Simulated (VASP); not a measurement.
Wanted: the native input for a VASP 6.6.1 run.

- Task: dielectric tensor
- Functional: LDA
- Potentials or basis: VASP PAW LDA potentials, release 64 (Sn_d, Se)
- Cutoff: 400 eV
- k mesh: 6 × 6 × 6
- Occupations: gaussian, width 0.01 eV
- Spin: no spin polarisation
- Dipole correction: no
- Further INCAR settings: ALGO = Normal; EDIFF = 1e-08

The structure of SnSe lies in POSCAR:

```
SnSe
1.0
    0.0000000000      3.0100000000      3.0100000000
    3.0100000000      0.0000000000      3.0100000000
    3.0100000000      3.0100000000      0.0000000000
Sn Se
1 1
Direct
    0.0000000000      0.0000000000      0.0000000000
    0.5000000000      0.5000000000      0.5000000000
```

These files were run (other wordings do the same):

INCAR

```
SYSTEM = SnSe
ALGO     = Normal         ! electronic algorithm
EDIFF    = 1E-8           ! SCF threshold, eV
ENCUT    = 400            ! plane-wave cutoff, eV
GGA      = CA             ! functional
GGA_COMPAT= .FALSE.      
ISIF     = 2              ! what is computed and relaxed
ISMEAR   = 0              ! smearing method
LASPH    = .TRUE.         ! aspherical terms in the spheres
LCHARG   = .FALSE.        ! write CHGCAR
LEPSILON = .TRUE.         ! dielectric tensor by DFPT
LREAL    = .FALSE.        ! projectors in reciprocal space
LWAVE    = .FALSE.        ! write WAVECAR
NELM     = 120            ! most SCF steps
PREC     = Accurate       ! precision mode
SIGMA    = 0.01           ! smearing width, eV
```

KPOINTS

```
k-points
0
G
  6 6 6
  0 0 0
```

Potentials or basis: VASP PAW LDA potentials, release 64 (Sn_d, Se).

Run with:

```sh
$ cat potpaw_LDA.64/Sn_d/POTCAR potpaw_LDA.64/Se/POTCAR > POTCAR
$ mpirun -np 1 vasp_std > vasp.out
```

It gave:

```yaml
Band_gap_on_the_k_mesh: 0.62 eV
Electronic_dielectric_tensor_diagonal: 23.50
Born_charges_mean_of_the_diagonal: Sn +5.73; Se -5.73 e
```

Caveat: the gap is small at this level, which inflates the dielectric constant; semilocal functionals underestimate gaps, and a narrow one can read as zero; spin-orbit coupling is left out, which moves the levels of the heavy elements.

It took 3.7 min on 1 thread of Intel Xeon 8481C, with other jobs on the host, peak memory 0.17 GiB.
